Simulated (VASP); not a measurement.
# Pd (Fm-3m) in VASP: further runs

Pd is run at these levels: PBE; tasks: electric field gradients.

Everything below comes from runs of VASP 6.6.1. Logs are shortened: lines on timing, memory, paths and dates and some standing lists are left out, and cuts for length are marked.

### 1 The cell of the first run

The structure is cubic, space group Fm-3m (No. 225). The conventional cell has a = 3.865 Å, b = 3.865 Å, c = 3.865 Å, α = 90.00°, β = 90.00°, γ = 90.00°. Within 3.6 Å of Pd (site symmetry m-3m) lie 12 Pd at 2.73 Å.

### 2 Electric field gradients, PBE (14.43 Å³/atom)

Contents of INCAR:

```
ALGO = Normal ; EDIFF = 1E-8
ENCUT = 400 ; GGA = PE
GGA_COMPAT = F ; ISIF = 2
ISMEAR = -1 ; LASPH = T
LCHARG = F ; LEFG = T
LREAL = F ; LWAVE = F
NBANDS = 11 ; NELM = 120
PREC = Accurate ; SIGMA = 0.08
```

Contents of KPOINTS:

```
k-points
0
Gamma
  19 19 19
```

Contents of POSCAR:

```
Pd
1.0
    0.0000000000      1.9324327464      1.9324327464
    1.9324327464      0.0000000000      1.9324327464
    1.9324327464      1.9324327464      0.0000000000
Pd
1
Direct
    0.0000000000      0.0000000000      0.0000000000
```

Potentials or basis: VASP PAW PBE potentials, release 64 (Pd).

Started as:

```bash
$ cat potpaw_PBE.64/Pd/POTCAR > POTCAR
$ mpirun -np 1 vasp_std > vasp.out
```

OUTCAR:

```text
EDIFF = 1E-8
   ENCUT = 400
   GGA = PE
   ISIF = 2
   ISMEAR = -1
   LASPH = T
   LREAL = F
   NELM = 120
   PREC = Accurate

 ion  position               nearest neighbor table
   1  0.000  0.000  0.000-

  LATTYP: Found a face centered cubic cell.
 ALAT       =     3.8648654928

  Lattice vectors:

 A1 = (   0.0000000000,   1.9324327464,   1.9324327464)
 A2 = (   1.9324327464,   0.0000000000,   1.9324327464)
 A3 = (   1.9324327464,   1.9324327464,   0.0000000000)

Analysis of symmetry for initial positions (statically):
=====================================================================
 Subroutine PRICEL returns:
 Original cell was already a primitive cell.

 Routine SETGRP: Setting up the symmetry group for a
 face centered cubic supercell.

 Subroutine GETGRP returns: Found 48 space group operations
 (whereof 48 operations were pure point group operations)
 out of a pool of 48 trial point group operations.

The static configuration has the point symmetry O_h .

Analysis of symmetry for dynamics (positions and initial velocities):
=====================================================================
 Subroutine PRICEL returns:
 Original cell was already a primitive cell.

 Routine SETGRP: Setting up the symmetry group for a
 face centered cubic supercell.

 Subroutine GETGRP returns: Found 48 space group operations
 (whereof 48 operations were pure point group operations)
 out of a pool of 48 trial point group operations.

The dynamic configuration has the point symmetry O_h .

 Subroutine INISYM returns: Found 48 space group operations
 (whereof 48 operations are pure point group operations),
 and found     1 'primitive' translations

----------------------------------------------------------------------------------------

                                     Primitive cell

  volume of cell :      14.4326

  direct lattice vectors                    reciprocal lattice vectors
     0.000000000  1.932432746  1.932432746    -0.258741217  0.258741217  0.258741217
     1.932432746  0.000000000  1.932432746     0.258741217 -0.258741217  0.258741217
     1.932432746  1.932432746  0.000000000     0.258741217  0.258741217 -0.258741217

  length of vectors
     2.732872598  2.732872598  2.732872598     0.448152933  0.448152933  0.448152933

  position of ions in fractional coordinates (direct lattice)
     0.000000000  0.000000000  0.000000000

  ion indices of the primitive-cell ions
   primitive index   ion index
                 1           1

----------------------------------------------------------------------------------------

 KPOINTS: k-points

Automatic generation of k-mesh.
 Grid dimensions read from file:
 generate k-points for:   19   19   19

 Generating k-lattice:

  Cartesian coordinates                     Fractional coordinates (reciprocal lattice)
    -0.013617959  0.013617959  0.013617959     0.052631579  0.000000000  0.000000000
     0.013617959 -0.013617959  0.013617959     0.000000000  0.052631579  0.000000000
     0.013617959  0.013617959 -0.013617959     0.000000000  0.000000000  0.052631579

  Length of vectors
     0.023586996  0.023586996  0.023586996

  Shift w.r.t. Gamma in fractional coordinates (k-lattice)
     0.000000000  0.000000000  0.000000000

 Subroutine IBZKPT returns following result:
 ===========================================

 Found    220 irreducible k-points:

 Following reciprocal coordinates:
            Coordinates               Weight
  0.000000  0.000000  0.000000      1.000000
  0.052632  0.000000  0.000000      8.000000
  0.105263  0.000000  0.000000      8.000000
  0.157895  0.000000  0.000000      8.000000
  0.210526  0.000000  0.000000      8.000000
  0.263158  0.000000  0.000000      8.000000
[... 16 lines left out ...]
 -0.315789  0.052632  0.000000     24.000000
 -0.263158  0.052632  0.000000     24.000000
 [... further k-points ...]
   k-points           NKPTS =    220   k-points in BZ     NKDIM =    220   number of bands    NBANDS=     11
   number of dos      NEDOS =    301   number of ions     NIONS =      1
   total plane-waves  NPLWV =   5832
   dimension x,y,z NGX =    18 NGY =   18 NGZ =   18
   dimension x,y,z NGXF=    36 NGYF=   36 NGZF=   36
   ions per type =               1
   NGX,Y,Z   is equivalent  to a cutoff of  10.95, 10.95, 10.95 a.u.
   NGXF,Y,Z  is equivalent  to a cutoff of  21.90, 21.90, 21.90 a.u.
 SYSTEM =  unknown system
   PREC   = accura    normal or accurate (medium, high low for compatibility)
   ISTART =      0    job   : 0-new  1-cont  2-samecut
   ICHARG =      2    charge: 1-file 2-atom 10-const
   ISPIN  =      1    spin polarized calculation?
   LNONCOLLINEAR =      F non collinear calculations
   LSORBIT =      F    spin-orbit coupling
   LASPH  =      T    aspherical Exc in radial PAW
   ENCUT  =  400.0 eV  29.40 Ry    5.42 a.u.   4.46  4.46  4.46*2*pi/ulx,y,z
   NELM   =    120;   NELMIN=  2; NELMDL= -5     # of ELM steps
   EDIFF  = 0.1E-07   stopping-criterion for ELM
   LREAL  =      F    real-space projection
   EDIFFG = 0.1E-06   stopping-criterion for IOM
   NSW    =      0    number of steps for IOM
   IBRION =     -1    ionic relax: 0-MD 1-quasi-New 2-CG
   NFREE  =      0    steps in history (QN), initial steepest desc. (CG)
   ISIF   =      2    stress and relaxation
   ISYM   =      2    0-nonsym 1-usesym 2-fastsym
   POTIM  = 0.5000    time-step for ionic-motion
   TEBEG  =    0.0;   TEEND  =   0.0 temperature during run
   PSTRESS=    0.0 pullay stress
   NELECT =      10.0000    total number of electrons
   NUPDOWN=      -1.0000    fix difference up-down
   EMIN   =  10.00;   EMAX   =-10.00  energy-range for DOS
   EFERMI =   0.00;   METHOD = LEGACY
   ISMEAR =    -1;   SIGMA  =   0.08  broadening in eV -4-tet -1-fermi 0-gaus
   EFERMI_NEDOS =   21; number of points for ismear=-14 and -15
   IALGO  =     38    algorithm
   IMIX   =      4    mixing-type and parameters
     AMIX     =   0.40;   BMIX     =  1.00
     AMIX_MAG =   1.60;   BMIX_MAG =  1.00
  volume/ion in A,a.u.               =      14.43        97.40
  Fermi-wavevector in a.u.,A,eV,Ry     =   1.448640  2.737532 28.552609  2.098558
  Thomas-Fermi vector in A             =   2.566458
   LORBIT       =      0    0 simple, 1 ext, 2 COOP (PROOUT), +10 PAW based schemes
   GGA     = PE    functional components
   LHFCALC =     F    Hartree Fock is set to
   AEXX    =    0.0000 exact exchange contribution
   IVDW    =     0    specifies the selected vdW correction
   LEPSILON=     F    determine dielectric tensor
   LRPA    =     F    only Hartree local field effects (RPA)
 non-spin polarized calculation
  energy-cutoff  :      400.00
  volume of cell :       14.43
 maximum number of plane-waves:       276
 NGX is ok and might be reduce to    18
   NGX =  9   NGY =  9   NGZ =  9

 number of electron      10.0000000 magnetization

 Free energy of the ion-electron system (eV)
  ---------------------------------------------------
  ext. energy  EPLUGINS =         0.00000000
  ---------------------------------------------------
  free energy    TOTEN  =        -5.20849949 eV

  energy without entropy =       -5.16503014  energy(sigma->0) =       -5.18676481

 E-fermi :  10.1839     XC(G=0): -13.3210

 val. band max:       10.1796092433   @ k =   0.4211   0.4211   0.0000
 cond. band min:      10.1874086247   @ k =   0.4737   0.1579   0.0000
 fundamental gap:      0.0077993814
 Fermi energy:        10.1839347823

 k-point     1 :       0.0000    0.0000    0.0000
  band No.  band energies     occupation
      1       2.8457      2.00000
      2       7.2207      2.00000
      3       7.2207      2.00000
      4       7.2207      2.00000
      5       8.8888      2.00000
      6       8.8888      2.00000
      7      27.3589      0.00000
      8      32.2588      0.00000
      9      32.2588      0.00000
     10      32.2588      0.00000
     11      36.3174      0.00000

 k-point     2 :       0.0526    0.0000    0.0000
  band No.  band energies     occupation
      1       2.9487      2.00000
      2       7.1828      2.00000
      3       7.2571      2.00000
      4       7.2571      2.00000
      5       8.8701      2.00000
      6       8.8701      2.00000
      7      27.4744      0.00000
      8      31.5658      0.00000
      9      32.3816      0.00000
     10      32.3816      0.00000
     11      36.3517      0.00000
[... 295 lines left out ...]
 k-point    24 :      -0.2632    0.0526    0.0000
  band No.  band energies     occupation
      1       4.7977      2.00000
      2       7.2994      2.00000
      3       7.5307      2.00000
      4       7.5324      2.00000
      5       8.9788      2.00000
      6       9.5467      1.99931
      7      23.8035      0.00000
      8      28.2055      0.00000
      9      32.4406      0.00000
     10      35.3225      0.00000
     11      35.4902      0.00000

 [... further k-points ...]
[... 5 lines left out ...]
  --------------------------------------------------------------------------------------
  -------------------------------------------------------------------------------------
  Total        1.0256994      1.0256994      1.0256994      0.0000000      0.0000000      0.0000000
  in kB      113.8642837    113.8642837    113.8642837      0.0000000      0.0000000      0.0000000
  external PRESSURE =     113.8642837 kB  Pullay stress =       0.0000000 kB

 VOLUME and BASIS-vectors are now :
 -----------------------------------------------------------------------------
  energy-cutoff  :      400.00
  volume of cell :       14.43
      direct lattice vectors                 reciprocal lattice vectors
     0.000000000  1.932432746  1.932432746    -0.258741217  0.258741217  0.258741217
     1.932432746  0.000000000  1.932432746     0.258741217 -0.258741217  0.258741217
     1.932432746  1.932432746  0.000000000     0.258741217  0.258741217 -0.258741217

 POSITION                                       TOTAL-FORCE (eV/Angst)
 -----------------------------------------------------------------------------------
      0.00000      0.00000      0.00000         0.000000      0.000000     -0.000000
 -----------------------------------------------------------------------------------
    total drift:                                0.000000     -0.000000     -0.000000

  FREE ENERGIE OF THE ION-ELECTRON SYSTEM (eV)
  ---------------------------------------------------
  free  energy   TOTEN  =        -5.2084994926 eV

  energy  without entropy=       -5.1650301360  energy(sigma->0) =       -5.18676481

 Electric field gradients (V/A^2)
---------------------------------------------------------------------
 ion       V_xx      V_yy      V_zz      V_xy      V_xz      V_yz
---------------------------------------------------------------------
   1      -0.000    -0.000    -0.000     0.001     0.001     0.001
---------------------------------------------------------------------

 Electric field gradients after diagonalization (V/A^2)
 (convention: |V_zz| > |V_xx| > |V_yy|)
----------------------------------------------------------------------
 ion       V_xx      V_yy      V_zz     asymmetry (V_yy - V_xx)/ V_zz
----------------------------------------------------------------------
   1      -0.001    -0.001     0.001       0.000
----------------------------------------------------------------------

           NMR quadrupolar parameters

 Cq : quadrupolar parameter    Cq=e*Q*V_zz/h
 eta: asymmetry parameters     (V_yy - V_xx)/ V_zz
 Q  : nuclear electric quadrupole moment in mb (millibarn)
----------------------------------------------------------------------
 ion       Cq(MHz)       eta       Q (mb)
----------------------------------------------------------------------
   1       0.000       0.000       1.000
----------------------------------------------------------------------
```

It took 27 s on 1 thread of Intel Xeon 8481C, shared host; peak memory 0.14 GiB.

What came out:

* Free energy: -5.2085 eV
* Pressure: 11.4 GPa
* Band gap on the k mesh: zero (bands 5 and 6 overlap by 1.63 eV)
* Largest electric field gradient by atom: under 0.05 V/Å² on every atom

Levels at points of the mesh, in eV from the Fermi level:
```csv
k point,band 1,band 2,band 3,band 4,band 5,band 6,band 7,band 8,band 9,band 10
"(0.00, 0.00, 0.00)",-7.34,-2.96,-2.96,-2.96,-1.30,-1.30,17.17,22.07,22.07,22.07
```

Caveat: the cell stands under pressure.

### 3 Electric field gradients, PBE (16.27 Å³/atom)

This run uses another cell than the first one, of 16.27 Å³/atom.

Contents of INCAR:

```
SYSTEM = Pd
  PREC = Accurate
  ENCUT = 400
  EDIFF = 1E-8
  ISMEAR = -1
  SIGMA = 0.08
  LREAL = .False.
  LASPH = .True.
  NELM = 120
  ALGO = Normal
  ISIF = 2
  LWAVE = .False.
  LCHARG = .False.
  GGA = PE
  LEFG = .True.
  NBANDS = 11
  GGA_COMPAT = .False.
```

Contents of KPOINTS:

```
Automatic mesh
0
Gamma
  19 19 19
  0 0 0
```

Contents of POSCAR:

```
Pd
1.0
    0.0000000000      2.0110370729      2.0110370729
    2.0110370729      0.0000000000      2.0110370729
    2.0110370729      2.0110370729      0.0000000000
Pd
1
Direct
    0.0000000000      0.0000000000      0.0000000000
```

Potentials or basis: VASP PAW PBE potentials, release 64 (Pd).

Started as:

```bash
$ cat potpaw_PBE.64/Pd/POTCAR > POTCAR
$ mpirun -np 1 vasp_std > vasp.out
```

OUTCAR:

```text
SYSTEM = Pd
   PREC = Accurate
   ENCUT = 400
   EDIFF = 1E-8
   ISMEAR = -1
   LREAL = .False.
   LASPH = .True.
   NELM = 120
   ISIF = 2
   GGA = PE

 ion  position               nearest neighbor table
   1  0.000  0.000  0.000-

  LATTYP: Found a face centered cubic cell.
 ALAT       =     4.0220741458

  Lattice vectors:

 A1 = (   0.0000000000,   2.0110370729,   2.0110370729)
 A2 = (   2.0110370729,   0.0000000000,   2.0110370729)
 A3 = (   2.0110370729,   2.0110370729,   0.0000000000)

[... 539 lines left out ...]
    total drift:                                0.000000      0.000000      0.000000

  FREE ENERGIE OF THE ION-ELECTRON SYSTEM (eV)
  ---------------------------------------------------
  free  energy   TOTEN  =        -5.2144356736 eV

  energy  without entropy=       -5.1660035174  energy(sigma->0) =       -5.19021960

 Electric field gradients (V/A^2)
---------------------------------------------------------------------
 ion       V_xx      V_yy      V_zz      V_xy      V_xz      V_yz
---------------------------------------------------------------------
   1      -0.000    -0.000    -0.000    -0.001    -0.001    -0.001
---------------------------------------------------------------------

 Electric field gradients after diagonalization (V/A^2)
 (convention: |V_zz| > |V_xx| > |V_yy|)
----------------------------------------------------------------------
 ion       V_xx      V_yy      V_zz     asymmetry (V_yy - V_xx)/ V_zz
----------------------------------------------------------------------
   1       0.001     0.001    -0.002       0.000
----------------------------------------------------------------------

           NMR quadrupolar parameters

 Cq : quadrupolar parameter    Cq=e*Q*V_zz/h
 eta: asymmetry parameters     (V_yy - V_xx)/ V_zz
 Q  : nuclear electric quadrupole moment in mb (millibarn)
----------------------------------------------------------------------
 ion       Cq(MHz)       eta       Q (mb)
----------------------------------------------------------------------
   1      -0.000       0.000       1.000
----------------------------------------------------------------------
```

OSZICAR:

```text
N       E                     dE             d eps       ncg     rms          rms(c)
DAV:   1     0.340748543294E+02    0.34075E+02   -0.42667E+03  4896   0.666E+02
DAV:   2    -0.500150583809E+01   -0.39076E+02   -0.37590E+02  5516   0.156E+02
DAV:   3    -0.546330334457E+01   -0.46180E+00   -0.45964E+00  5717   0.181E+01
DAV:   4    -0.546581845991E+01   -0.25151E-02   -0.25149E-02  5824   0.144E+00
DAV:   5    -0.546585035790E+01   -0.31898E-04   -0.31897E-04  6205   0.141E-01    0.589E+00
DAV:   6    -0.522211152019E+01    0.24374E+00   -0.11908E+00  5842   0.855E+00    0.288E+00
DAV:   7    -0.521689560224E+01    0.52159E-02   -0.35948E-03  5763   0.512E-01    0.163E+00
DAV:   8    -0.521442607714E+01    0.24695E-02   -0.81662E-04  5910   0.186E-01    0.260E-02
DAV:   9    -0.521443309740E+01   -0.70203E-05   -0.10487E-05  6324   0.249E-02    0.958E-03
DAV:  10    -0.521443580853E+01   -0.27111E-05   -0.13955E-06  5908   0.113E-02    0.166E-03
DAV:  11    -0.521443567726E+01    0.13127E-06   -0.12303E-08  6588   0.905E-04    0.336E-04
DAV:  12    -0.521443567359E+01    0.36742E-08   -0.18626E-09  3932   0.374E-04
   1 F= -.52144357E+01 E0= -.51902196E+01  d E =-.484322E-01
```

stdout:

```text
POSCAR found type information on POSCAR Pd
 POSCAR found :  1 types and       1 ions
 scaLAPACK will be used
 LDA part: xc-table for (Slater+PW92), standard interpolation
 POSCAR, INCAR and KPOINTS ok, starting setup
 FFT: planning ... GRIDC
 FFT: planning ... GRID_SOFT
 FFT: planning ... GRID
 WAVECAR not read
 entering main loop
ion   1
```

It took 24 s on 1 thread of Intel Xeon 8481C, shared host; peak memory 0.14 GiB.

Results:

```yaml
Free_energy: -5.2144 eV
Pressure: -8.8 GPa
Band_gap_on_the_k_mesh: zero (bands 5 and 6 overlap by 1.33 eV)
Largest_electric_field_gradient_by_atom: under 0.05 V/Å² on every atom
```

Levels at points of the mesh, in eV from the Fermi level:
| k point | band 3 | band 4 | band 5 | band 6 | band 7 | band 8 |
| --- | --- | --- | --- | --- | --- | --- |
| (0.00, 0.00, 0.00) | -2.45 | -2.45 | -1.08 | -1.08 | 17.07 | 21.30 |

Caveat: the cell stands under tension.
